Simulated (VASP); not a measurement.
# MgSe (o.eA): single point with PBEsol

Crystal: MgSe (o.eA).

```xyz
4
Lattice="4.1980 0.0000 0.0000 0.0000 4.1980 0.0000 0.0000 0.0000 5.9369" Properties=species:S:1:pos:R:3 pbc="T T T"
Mg    0.0000    0.0000    0.0000
Mg    2.0990    2.0990    2.9684
Se    0.0000    2.0990    1.4842
Se    2.0990    4.1980    4.4526
```

| Quantity | Value |
| --- | --- |
| Program | VASP 6.6.1 |
| Task | single point |
| Functional | PBEsol |
| Potentials or basis | VASP PAW PBE potentials, release 64 (Mg, Se) |
| Cutoff | 600 eV |
| k mesh | 6 × 6 × 4 |
| Occupations | gaussian, width 0.02 eV |
| Spin | no spin polarisation |

| Property | Result |
| --- | --- |
| Pressure | 0.0 GPa |
| Band gap on the k mesh | 2.52 eV |

Levels at points of the mesh, in eV from the valence-band top:
```
           k point  band 5  band 6  band 7  band 8  band 9  band 10  band 11  band 12
(0.00, 0.00, 0.00)   -1.13    0.00    0.00    0.00    2.52     3.28     4.82     7.07
(0.50, 0.00, 0.00)   -1.51   -1.51   -0.39   -0.39    5.46     5.46     6.24     6.24
(0.50, 0.50, 0.00)   -1.13   -1.13   -1.13   -1.13    3.28     3.28     4.82     4.82
(0.00, 0.00, 0.50)   -0.63   -0.63   -0.63   -0.63    4.49     4.49     5.60     5.60
(0.50, 0.00, 0.50)   -0.37   -0.37   -0.37   -0.37    4.15     4.15     6.86     6.86
(0.50, 0.50, 0.50)   -1.92   -1.92   -1.43   -1.43    5.08     5.08     7.13     7.13
```

Wall time 50 s on 1 thread of Intel Xeon 6975P-C, with other jobs on the host, peak memory 0.26 GiB.

Caveat: the PAW data sets were made with another functional, which shifts forces and pressure a little.
